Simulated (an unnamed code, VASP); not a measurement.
**MgSe: VASP beside the unnamed code**

```
Mg Se
1.0
     0.00000    2.99822    2.94141
     2.99822    0.00000    2.94141
     2.99822    2.99822    0.00000
Mg Se
1 1
Direct
  0.00000 0.00000 0.00000
  0.25000 0.25000 0.25000
```

Change from the starting cell: strained cell.

Alike in both runs: functional PBEsol; k mesh 6 × 6 × 6; occupations gaussian, width 0.02 eV; no spin polarisation.

The unnamed code relaxed the structure, and its values are those at the end. VASP's run is a single point on that final structure, the one shown.

```csv
,VASP,unnamed code
version,VASP 6.6.1,unnamed code
potentials or method,"VASP PAW PBE potentials, release 64 (Mg, Se), cutoff 600 eV","scalar-relativistic, plane waves, PAW"
valence electrons in the cell,8,26
```

|  | VASP | unnamed code | unnamed code less VASP |
| --- | --- | --- | --- |
| gap on the k mesh at the Fermi level (eV) | 2.44 | 2.44 | -0.002 |
| least direct gap on the mesh (eV) | 2.44 | 2.44 | -0.002 |
| pressure (GPa) | -0.5 | -0.5 | 0.00 |

VASP's potentials were made for PBE, not for PBEsol, and the unnamed code warns of the same on its side. VASP's potentials hold 8 valence electrons a cell and the unnamed code's 26, so a difference there can come from the potentials and not from the codes. The unnamed code's warnings: stress scf threshold loose.

How long it took:

|  | VASP | unnamed code |
| --- | --- | --- |
| wall time | not given | 1.7 s |
| run on | 1 core | 4 threads |
| processor | AMD EPYC 9R45 (Zen 5) | Intel Xeon Platinum 8375C (Ice Lake) |
| launch command | `mpirun -np 1 vasp_std > vasp.out` | `dft run input.yaml --threads 4 --pin off --max-ram 10240MiB --backend cpu --events-out ev --progress --plain --runs-dir out` |

Each time is that of a single run on a host shared with other jobs, which can slow it. The unnamed code's time covers its whole relaxation. The unnamed code was a development build. These times show the scale of the cost.
